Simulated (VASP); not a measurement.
# Si (Fd-3m) in VASP: further runs, part 2 of 2

VASP 6.6.1. The steps go on from the part before.

**3. Relaxation of cell and atoms, PBE+D3(BJ)**

This run uses another cell than the first one, of 20.09 Å³/atom.

File INCAR:

```
SYSTEM = Si
  ALGO = Normal
  EDIFF = 1E-7
  EDIFFG = -0.002
  ENCUT = 500
  GGA = PE
  GGA_COMPAT = .False.
  IBRION = 2
  ISIF = 3
  ISMEAR = 0
  IVDW = 12
  LASPH = .True.
  LCHARG = .False.
  LREAL = .False.
  LWAVE = .False.
  NELM = 120
  NELMIN = 4
  NSW = 100
  PREC = Accurate
  SIGMA = 0.02
```

File KPOINTS:

```
k-points
0
Gamma
  10 10 10
  0 0 0
```

File POSCAR:

```
Si
1.0
    0.0000000000      2.7185000000      2.7185000000
    2.7185000000      0.0000000000      2.7185000000
    2.7185000000      2.7185000000      0.0000000000
Si
2
Direct
    0.5000000000      0.5000000000      0.5000000000
    0.7500000000      0.7500000000      0.7500000000
```

Potentials or basis: VASP PAW PBE potentials, release 64 (Si).

Started as:

```bash
> cat potpaw_PBE.64/Si/POTCAR > POTCAR
> mpirun -np 1 vasp_std > vasp.out
```

OUTCAR:

```text
SYSTEM = Si
   EDIFF = 1E-7
   EDIFFG = -0.002
   ENCUT = 500
   GGA = PE
   IBRION = 2
   ISIF = 3
   ISMEAR = 0
   IVDW = 12
   LASPH = .True.
   LREAL = .False.
   NELM = 120
   NELMIN = 4
   NSW = 100
   PREC = Accurate
 IVDW          = 12

 ion  position               nearest neighbor table
   1  0.500  0.500  0.500-   2 2.35   2 2.35   2 2.35   2 2.35
   2  0.750  0.750  0.750-   1 2.35   1 2.35   1 2.35   1 2.35

  LATTYP: Found a face centered cubic cell.
 ALAT       =     5.4370000000

  Lattice vectors:

 A1 = (   0.0000000000,   2.7185000000,   2.7185000000)
 A2 = (   2.7185000000,   0.0000000000,   2.7185000000)
 A3 = (   2.7185000000,   2.7185000000,   0.0000000000)

Analysis of symmetry for initial positions (statically):
=====================================================================
 Subroutine PRICEL returns:
 Original cell was already a primitive cell.

 Routine SETGRP: Setting up the symmetry group for a
 face centered cubic supercell.

 Subroutine GETGRP returns: Found 48 space group operations
 (whereof 24 operations were pure point group operations)
 out of a pool of 48 trial point group operations.

The static configuration has the point symmetry T_d .
 The point group associated with its full space group is O_h .

Analysis of symmetry for dynamics (positions and initial velocities):
=====================================================================
 Subroutine PRICEL returns:
 Original cell was already a primitive cell.

 Routine SETGRP: Setting up the symmetry group for a
 face centered cubic supercell.

 Subroutine GETGRP returns: Found 48 space group operations
 (whereof 24 operations were pure point group operations)
 out of a pool of 48 trial point group operations.

The dynamic configuration has the point symmetry T_d .
 The point group associated with its full space group is O_h .

 Subroutine INISYM returns: Found 48 space group operations
 (whereof 24 operations are pure point group operations),
 and found     1 'primitive' translations

----------------------------------------------------------------------------------------

                                     Primitive cell

[... 102 lines left out ...]
   NUPDOWN=      -1.0000    fix difference up-down
   EMIN   =  10.00;   EMAX   =-10.00  energy-range for DOS
   EFERMI =   0.00;   METHOD = LEGACY
   ISMEAR =     0;   SIGMA  =   0.02  broadening in eV -4-tet -1-fermi 0-gaus
   EFERMI_NEDOS =   21; number of points for ismear=-14 and -15
   IALGO  =     38    algorithm
   IMIX   =      4    mixing-type and parameters
     AMIX     =   0.40;   BMIX     =  1.00
     AMIX_MAG =   1.60;   BMIX_MAG =  1.00
  volume/ion in A,a.u.               =      20.09       135.58
  Fermi-wavevector in a.u.,A,eV,Ry     =   0.955943  1.806471 12.433381  0.913828
  Thomas-Fermi vector in A             =   2.084827
   LORBIT       =      0    0 simple, 1 ext, 2 COOP (PROOUT), +10 PAW based schemes
   GGA     = PE    functional components
   LHFCALC =     F    Hartree Fock is set to
   AEXX    =    0.0000 exact exchange contribution
   IVDW    =    12    specifies the selected vdW correction
   LEPSILON=     F    determine dielectric tensor
   LRPA    =     F    only Hartree local field effects (RPA)
 conjugate gradient relaxation of ions
 non-spin polarized calculation
 Gauss-broadening in eV      SIGMA  =   0.02
  energy-cutoff  :      500.00
  volume of cell :       40.18
 maximum number of plane-waves:      1034
   NGX = 13   NGY = 13   NGZ = 13

--------------------------------------- Ionic step        1  -------------------------------------------

 number of electron       8.0000001 magnetization

 Free energy of the ion-electron system (eV)
  ---------------------------------------------------
  ext. energy  EPLUGINS =         0.00000000
  ---------------------------------------------------
  free energy    TOTEN  =       -10.84567639 eV

  energy without entropy =      -10.84567639  energy(sigma->0) =      -10.84567639

------------------------ aborting loop because EDIFF is reached ----------------------------------------

 Edisp (eV)   -0.62617

 E8    (eV) :    -0.2596
[... 71 lines left out ...]
--------------------------------------- Ionic step        3  -------------------------------------------

 number of electron       8.0000001 magnetization

 Free energy of the ion-electron system (eV)
  ---------------------------------------------------
  ext. energy  EPLUGINS =         0.00000000
  ---------------------------------------------------
  free energy    TOTEN  =       -10.84075950 eV

  energy without entropy =      -10.84075950  energy(sigma->0) =      -10.84075950

 E-fermi :   6.0314     XC(G=0):  -9.4328

 val. band max:        5.8876326079   @ k =   0.0000   0.0000   0.0000
 cond. band min:       6.4587364177   @ k =   0.4000   0.4000   0.0000
 fundamental gap:      0.5711038098
 Fermi energy:         6.0313552213

 k-point     1 :       0.0000    0.0000    0.0000
  band No.  band energies     occupation
      1      -6.1117      2.00000
      2       5.8876      2.00000
      3       5.8876      2.00000
      4       5.8876      2.00000
      5       8.4558      0.00000
      6       8.4558      0.00000
      7       8.4558      0.00000
      8       9.3318      0.00000
[... 243 lines left out ...]
 k-point    24 :       0.4000    0.3000    0.0000
  band No.  band energies     occupation
      1      -3.9378      2.00000
      2       0.4623      2.00000
      3       3.0172      2.00000
      4       3.4421      2.00000
      5       6.9311      0.00000
      6       8.1269      0.00000
      7      12.8746      0.00000
      8      12.9817      0.00000

 [... further k-points ...]

------------------------ aborting loop because EDIFF is reached ----------------------------------------

 Edisp (eV)   -0.63211

 E8    (eV) :    -0.2621
[... 25 lines left out ...]
  FREE ENERGIE OF THE ION-ELECTRON SYSTEM (eV)
  ---------------------------------------------------
  free  energy   TOTEN  =       -11.4728722578 eV

  energy  without entropy=      -11.4728722578  energy(sigma->0) =      -11.47287226

 reached required accuracy - stopping structural energy minimisation
```

OSZICAR:

```text
N       E                     dE             d eps       ncg     rms          rms(c)
DAV:   1     0.900620266987E+01    0.90062E+01   -0.33665E+03   752   0.785E+02
DAV:   2    -0.107812999239E+02   -0.19788E+02   -0.19179E+02  1144   0.866E+01
DAV:   3    -0.110229258308E+02   -0.24163E+00   -0.24163E+00  1000   0.124E+01
[... 22 lines left out ...]
DAV:   2    -0.108408321437E+02    0.13050E-03   -0.11098E-04  1016   0.741E-02    0.518E-02
DAV:   3    -0.108407611822E+02    0.70962E-04   -0.14093E-04   880   0.607E-02    0.168E-02
DAV:   4    -0.108407609381E+02    0.24408E-06   -0.14643E-06  1024   0.110E-02    0.146E-02
DAV:   5    -0.108407594396E+02    0.14985E-05   -0.34633E-07   920   0.439E-03    0.298E-03
DAV:   6    -0.108407595017E+02   -0.62133E-07   -0.35984E-09   488   0.598E-04
   3 F= -.11472872E+02 E0= -.11472872E+02  d E =-.102940E-02
```

CONTCAR:

```text
Si
   1.00000000000000
     0.0000000000000000    2.7098581368145158    2.7098581368145158
     2.7098581368145158    0.0000000000000000    2.7098581368145158
     2.7098581368145158    2.7098581368145158    0.0000000000000000
  Si
     2
Direct
     0.5000000000000000    0.5000000000000000    0.5000000000000000
     0.7500000000000000    0.7500000000000000    0.7500000000000000

  0.00000000E+00  0.00000000E+00  0.00000000E+00
  0.00000000E+00  0.00000000E+00  0.00000000E+00
```

Run time: 52 s. Hardware: 1 thread of Intel Xeon 8481C, shared host; peak memory 0.16 GiB.

Results:

| Quantity | Value |
| --- | --- |
| Free energy | -11.4729 eV |
| Relaxed volume | 19.90 Å³/atom |
| Relaxed cell | a = 3.832 Å, b = 3.832 Å, c = 3.832 Å, α = 60.00°, β = 60.00°, γ = 60.00° |
| Space group after relaxing (to 0.1 Å) | Fd-3m (No. 227) |
| Energy gained by relaxing | 0.5 meV/atom |
| Ionic steps | 3 |
| Pressure after relaxing | 0.0 GPa |
| Band gap on the k mesh | 0.57 eV (least direct gap 2.57 eV) |
| Dispersion energy per atom | -0.316 eV |

The path:
```csv
step,energy change (eV),largest force (eV/Å),pressure (GPa),volume (Å³)
1,0.0000,0.0000,-0.85,40.18
2,-0.0006,0.0000,0.56,39.56
3,-0.0010,0.0000,0.01,39.80
```

Final structure:
```cif
data_structure
_symmetry_space_group_name_H-M 'P 1'
_symmetry_Int_Tables_number 1
_cell_length_a 3.8323
_cell_length_b 3.8323
_cell_length_c 3.8323
_cell_angle_alpha 60.000
_cell_angle_beta 60.000
_cell_angle_gamma 60.000
_cell_volume 39.80
loop_
_atom_site_label
_atom_site_type_symbol
_atom_site_fract_x
_atom_site_fract_y
_atom_site_fract_z
_atom_site_occupancy
Si1 Si 0.50000 0.50000 0.50000 1
Si2 Si 0.75000 0.75000 0.75000 1
```

A k mesh can miss the band edges.

**4. Single point, PBE+D3(BJ)**

File INCAR:

```
SYSTEM = Si
ALGO = Normal
EDIFF = 1E-6
ENCUT = 500
GGA = PE
GGA_COMPAT = .FALSE.
ISIF = 2
ISMEAR = 0
IVDW = 12
LASPH = .TRUE.
LCHARG = .TRUE.
LELF = .TRUE.
LREAL = .FALSE.
LVHAR = .TRUE.
LWAVE = .FALSE.
NBANDS = 11
NELM = 120
PREC = Accurate
SIGMA = 0.02
```

File KPOINTS:

```
k-points
0
G
  12 12 12
  0 0 0
```

File POSCAR:

```
Si
1.0
    0.0000000000      2.7107482459      2.7107482459
    2.7107482459      0.0000000000      2.7107482459
    2.7107482459      2.7107482459      0.0000000000
Si
2
Direct
    0.5000000000      0.5000000000      0.5000000000
    0.7500000000      0.7500000000      0.7500000000
```

Started as:

```bash
> cat potpaw_PBE.64/Si/POTCAR > POTCAR
> mpirun -np 1 vasp_std > vasp.out
```

Run time: 22 s. Hardware: 1 thread of Intel Xeon 8481C, shared host; peak memory 0.17 GiB.

Results (log left out):

```
Free energy                : -11.4734 eV
Pressure                   : -0.1 GPa
Band gap on the k mesh     : 0.56 eV (least direct gap 2.57 eV)
Dispersion energy per atom : -0.316 eV
```

Levels at points of the mesh, in eV from the valence-band top:
```tsv
k point	band 1	band 2	band 3	band 4	band 5	band 6	band 7	band 8
(0.00, 0.00, 0.00)	-11.99	0.00	0.00	0.00	2.57	2.57	2.57	3.43
(0.50, 0.00, 0.00)	-9.65	-6.99	-1.20	-1.20	1.56	3.34	3.34	7.74
(0.50, 0.50, 0.00)	-7.83	-7.83	-2.86	-2.86	0.70	0.70	10.16	10.16
```

A k mesh can miss the band edges. Expect the measured gap to be larger: semilocal functionals such as PBE lack the derivative discontinuity.

**5. Overview**

```tsv
task	cell	k mesh	gap on the mesh (eV)	pressure (GPa)	relaxed volume (Å³/atom)
relaxation of cell and atoms	relaxed from a = 3.834 Å, angles 60.0°, 2 atoms	12 × 12 × 12	0.56	0.0	19.90
relaxation of cell and atoms	relaxed from a = 3.845 Å, angles 60.0°, 2 atoms	10 × 10 × 10	0.57	0.0	19.90
single point	a = 3.834 Å, angles 60.0°, 2 atoms	12 × 12 × 12	0.56	-0.1	-
```

Alike in all rows: level PBE+D3(BJ); potentials or basis VASP PAW PBE potentials, release 64 (Si); no spin polarisation; cutoff (eV) 500; smearing gaussian 0.02 eV.

Total energies depend on the potentials used, so only differences within one code and one set of settings carry meaning.
